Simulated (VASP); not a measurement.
The system is MnO2.

```
Mn O
1.0
     2.85658    0.00000    0.00000
    -1.42829    2.47387    0.00000
     0.00000    0.00000    4.60137
Mn O
1 2
Direct
  0.00000 0.00000 0.50000
  0.33333 0.66667 0.70629
  0.66667 0.33333 0.29371
```

| Property | Result |
| --- | --- |
| Program | VASP 6.6.1 |
| Task | relaxation of cell and atoms |
| Functional | revPBE |
| Dispersion | D4 |
| Potentials or basis | VASP PAW PBE potentials, release 64 (Mn_pv, O) |
| Cutoff | 600 eV |
| k mesh | 11 × 11 × 6 |
| Occupations | fermi-dirac, width 0.05 eV |
| Spin | collinear spin, ferromagnetic start |
| Starting moments | [4.0, 0.0, 0.0] μB |

At the start: pressure 3.4 GPa; volume 10.84 Å³/atom.

Q: How do energy, volume and symmetry change on relaxing?

A: Over 10 steps the energy falls by 6.9 meV/atom and the volume is 10.43 Å³/atom (-3.7 %); space group P-3m1 (No. 164, to 0.1 Å) before and after; moment 3.00 μB per cell.

Step by step:
| step | energy change (eV) | largest force (eV/Å) | pressure (GPa) | volume (Å³) |
| --- | --- | --- | --- | --- |
| 1 | 0.0000 | 0.4161 | 3.38 | 32.52 |
| 2 | 0.0072 | 0.3806 | -5.53 | 33.60 |
| 3 | -0.0086 | 0.0628 | -0.53 | 32.97 |
| 4 | -0.0100 | 0.0623 | -0.51 | 32.85 |
| 5 | -0.0137 | 0.0591 | -0.30 | 32.49 |
| 6 | -0.0190 | 0.0546 | 0.07 | 31.78 |
| 7 | -0.0162 | 0.0359 | 1.59 | 30.35 |
| 8 | -0.0204 | 0.0680 | 0.68 | 31.27 |
| 9 | -0.0184 | 0.1781 | -1.90 | 31.38 |
| 10 | -0.0207 | 0.0018 | 0.01 | 31.30 |

Final structure:
```cif
data_structure
_symmetry_space_group_name_H-M 'P 1'
_symmetry_Int_Tables_number 1
_cell_length_a 2.8726
_cell_length_b 2.8726
_cell_length_c 4.3797
_cell_angle_alpha 90.000
_cell_angle_beta 90.000
_cell_angle_gamma 120.000
_cell_volume 31.30
loop_
_atom_site_label
_atom_site_type_symbol
_atom_site_fract_x
_atom_site_fract_y
_atom_site_fract_z
_atom_site_occupancy
Mn1 Mn 0.00000 0.00000 0.50000 1
O1 O 0.33333 0.66667 0.71896 1
O2 O 0.66667 0.33333 0.28104 1
```

Caveat: the PAW data sets were made with another functional, which shifts forces and pressure a little; a cell with one magnetic atom can't hold antiferromagnetic order, which such compounds often take.

Run time: the revPBE+D4 cell relaxation behind this (3 atoms in its input) took 19 min (wall time) on one MPI rank of Intel Xeon Platinum 8175M (Skylake/Cascade Lake). Launch command: `mpirun -np 1 vasp_std > vasp.out`. The host was shared with other jobs, which can slow a run.
